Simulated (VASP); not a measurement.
A run of VASP 6.6.1:

INCAR

```
SYSTEM = BN
PREC     = Accurate       ! precision mode
ENCUT    = 600            ! plane-wave cutoff, eV
EDIFF    = 1E-6           ! SCF threshold, eV
ISMEAR   = 0              ! smearing method
SIGMA    = 0.01           ! smearing width, eV
LREAL    = .False.        ! projectors in reciprocal space
LASPH    = .True.         ! aspherical terms in the spheres
NELM     = 120            ! most SCF steps
ALGO     = Normal         ! electronic algorithm
ISIF     = 2              ! what is computed and relaxed
LWAVE    = .False.        ! write WAVECAR
LCHARG   = .False.        ! write CHGCAR
GGA      = PE             ! functional
NBANDS   = 16             ! bands
GGA_COMPAT= .False.
```

File KPOINTS:

```
regular mesh
0
Gamma
  12 12 4
  0 0 0
```

POSCAR

```
BN
1.0
    2.5311153490      0.0000000000      0.0000000000
   -1.2655576745      2.1920101873      0.0000000000
    0.0000000000      0.0000000000      6.7230218559
B N
2 2
Direct
    0.3333333333      0.6666666667      0.2500000000
    0.6666666667      0.3333333333      0.7500000000
    0.3333333333      0.6666666667      0.7500000000
    0.6666666667      0.3333333333      0.2500000000
```

Potentials or basis: VASP PAW PBE potentials, release 64 (B, N).

Command:

```sh
$ cat potpaw_PBE.64/B/POTCAR potpaw_PBE.64/N/POTCAR > POTCAR
$ mpirun -np 1 vasp_std > vasp.out
```

Hardware: 1 thread of Intel(R) Xeon(R) Processor (Emerald Rapids) (shared host).

**Question.** Estimate the wall time of this run.

**Answer.** Wall time 46 s on 1 thread of Intel(R) Xeon(R) Processor (Emerald Rapids), with other jobs on the host, peak memory 0.17 GiB. Counts: scf iterations 13, k points 57.
